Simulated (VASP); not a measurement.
# Ge4MoPt (F-43m) in VASP: notebook, part 2 of 2

VASP 6.6.1. Earlier steps stand in the parts before.

## Step 3: Single point, PBE

This run uses another cell than the first one, of 17.23 Å³/atom.

Input file INCAR:

```
SYSTEM = Ge4MoPt
PREC     = Accurate       ! precision mode
ENCUT    = 500            ! plane-wave cutoff, eV
EDIFF    = 1E-6           ! SCF threshold, eV
ISMEAR   = 0              ! smearing method
SIGMA    = 0.2            ! smearing width, eV
LREAL    = .False.        ! projectors in reciprocal space
LASPH    = .True.         ! aspherical terms in the spheres
NELM     = 120            ! most SCF steps
ALGO     = Normal         ! electronic algorithm
ISIF     = 2              ! what is computed and relaxed
LWAVE    = .False.        ! write WAVECAR
LCHARG   = .False.        ! write CHGCAR
GGA      = PE             ! functional
NBANDS   = 49             ! bands
GGA_COMPAT= .False.
```

Input file KPOINTS:

```
Automatic mesh
0
Gamma
  4 4 4
  0 0 0
```

Input file POSCAR:

```
Ge4MoPt
1.0
    0.0000000000      3.7251185798      3.7251185798
    3.7251185798      0.0000000000      3.7251185798
    3.7251185798      3.7251185798      0.0000000000
Ge Mo Pt
4 1 1
Direct
    0.3755384246      0.3755384246      0.8733847263
    0.8733847263      0.3755384246      0.3755384246
    0.3755384246      0.3755384246      0.3755384246
    0.3755384246      0.8733847263      0.3755384246
    0.0000000000      0.0000000000      0.0000000000
    0.7500000000      0.7500000000      0.7500000000
```

Potentials or basis: VASP PAW PBE potentials, release 64 (Ge_d, Mo_sv, Pt).

Command:

```console
> cat potpaw_PBE.64/Ge_d/POTCAR potpaw_PBE.64/Mo_sv/POTCAR potpaw_PBE.64/Pt/POTCAR > POTCAR
> mpirun -np 1 vasp_std > vasp.out
```

OUTCAR:

```text
SYSTEM = Ge4MoPt
   PREC = Accurate
   ENCUT = 500
   EDIFF = 1E-6
   ISMEAR = 0
   LREAL = .False.
   LASPH = .True.
   NELM = 120
   ISIF = 2
   GGA = PE

 ion  position               nearest neighbor table
   1  0.376  0.376  0.873-   2 2.62   3 2.62   4 2.62   3 2.65   4 2.65   2 2.65   6 3.09   6 3.09
                             6 3.09   5 3.09   5 3.09   5 3.09
   2  0.873  0.376  0.376-   1 2.62   3 2.62   4 2.62   3 2.65   1 2.65   4 2.65   6 3.09   6 3.09
                             6 3.09   5 3.09   5 3.09   5 3.09
   3  0.376  0.376  0.376-   1 2.62   2 2.62   4 2.62   1 2.65   4 2.65   2 2.65   6 3.09   6 3.09
                             6 3.09   5 3.09   5 3.09   5 3.09
   4  0.376  0.873  0.376-   1 2.62   2 2.62   3 2.62   1 2.65   3 2.65   2 2.65   6 3.09   6 3.09
[... 610 lines left out ...]
  Total        0.1510848      0.1510848      0.1510848      0.0000000     -0.0000000     -0.0000000
  in kB        2.3414301      2.3414301      2.3414301      0.0000000     -0.0000000     -0.0000000
  external PRESSURE =       2.3414301 kB  Pullay stress =       0.0000000 kB

 VOLUME and BASIS-vectors are now :
 -----------------------------------------------------------------------------
  energy-cutoff  :      500.00
  volume of cell :      103.38
      direct lattice vectors                 reciprocal lattice vectors
     0.000000000  3.725118580  3.725118580    -0.134223915  0.134223915  0.134223915
     3.725118580  0.000000000  3.725118580     0.134223915 -0.134223915  0.134223915
     3.725118580  3.725118580  0.000000000     0.134223915  0.134223915 -0.134223915

 POSITION                                       TOTAL-FORCE (eV/Angst)
 -----------------------------------------------------------------------------------
      4.65239      4.65239      2.79785         0.042660      0.042660     -0.042660
      2.79785      4.65239      4.65239        -0.042660      0.042660      0.042660
      2.79785      2.79785      2.79785        -0.042660     -0.042660     -0.042660
      4.65239      2.79785      4.65239         0.042660     -0.042660      0.042660
      0.00000      0.00000      0.00000        -0.000000     -0.000000      0.000000
      5.58768      5.58768      5.58768         0.000000     -0.000000      0.000000
 -----------------------------------------------------------------------------------
    total drift:                               -0.000000     -0.000000     -0.000001

  FREE ENERGIE OF THE ION-ELECTRON SYSTEM (eV)
  ---------------------------------------------------
  free  energy   TOTEN  =       -31.1205165335 eV

  energy  without entropy=      -30.9665296524  energy(sigma->0) =      -31.04352309
```

OSZICAR:

```text
N       E                     dE             d eps       ncg     rms          rms(c)
DAV:   1     0.960675663253E+03    0.96068E+03   -0.34857E+04  1032   0.426E+03
DAV:   2     0.140997624645E+03   -0.81968E+03   -0.78909E+03   800   0.105E+03
DAV:   3    -0.197483039981E+02   -0.16075E+03   -0.15389E+03   838   0.251E+02
DAV:   4    -0.325353771923E+02   -0.12787E+02   -0.12158E+02   915   0.744E+01
DAV:   5    -0.329676760491E+02   -0.43230E+00   -0.42817E+00   911   0.142E+01    0.117E+01
DAV:   6    -0.348072979716E+02   -0.18396E+01   -0.16912E+01   939   0.146E+01    0.160E+01
DAV:   7    -0.314049332674E+02    0.34024E+01   -0.10085E+01   854   0.150E+01    0.612E+00
DAV:   8    -0.311621950894E+02    0.24274E+00   -0.10622E+00   926   0.546E+00    0.228E+00
DAV:   9    -0.311258546675E+02    0.36340E-01   -0.19146E-01   829   0.204E+00    0.771E-01
DAV:  10    -0.311209473951E+02    0.49073E-02   -0.13994E-02   972   0.862E-01    0.373E-01
DAV:  11    -0.311205189609E+02    0.42843E-03   -0.18439E-03   879   0.327E-01    0.106E-01
DAV:  12    -0.311205128409E+02    0.61200E-05   -0.28814E-04   932   0.125E-01    0.289E-02
DAV:  13    -0.311205143397E+02   -0.14988E-05   -0.25977E-05   911   0.394E-02    0.971E-03
DAV:  14    -0.311205162177E+02   -0.18781E-05   -0.20006E-06   644   0.987E-03    0.238E-03
DAV:  15    -0.311205165335E+02   -0.31576E-06   -0.39136E-07   479   0.621E-03
   1 F= -.31120517E+02 E0= -.31043523E+02  d E =-.153987E+00
```

Wall time 70 s (1 thread of Intel Xeon (Emerald Rapids), shared host); peak memory 0.25 GiB.

What came out:

```
Free energy            : -31.1205 eV
Pressure               : 0.2 GPa
Largest force          : 0.074 eV/Å
Band gap on the k mesh : zero (bands 40 and 41 overlap by 0.27 eV)
```

Forces on the atoms (eV/Å):
```
Ge   0.043  0.043 -0.043
Ge  -0.043  0.043  0.043
Ge  -0.043 -0.043 -0.043
Ge   0.043 -0.043  0.043
Mo   0.000  0.000  0.000
Pt   0.000  0.000  0.000
```

Caveat: the k points lie up to 0.37 Å⁻¹ apart; spin-orbit coupling is left out, which moves the levels of the heavy elements.
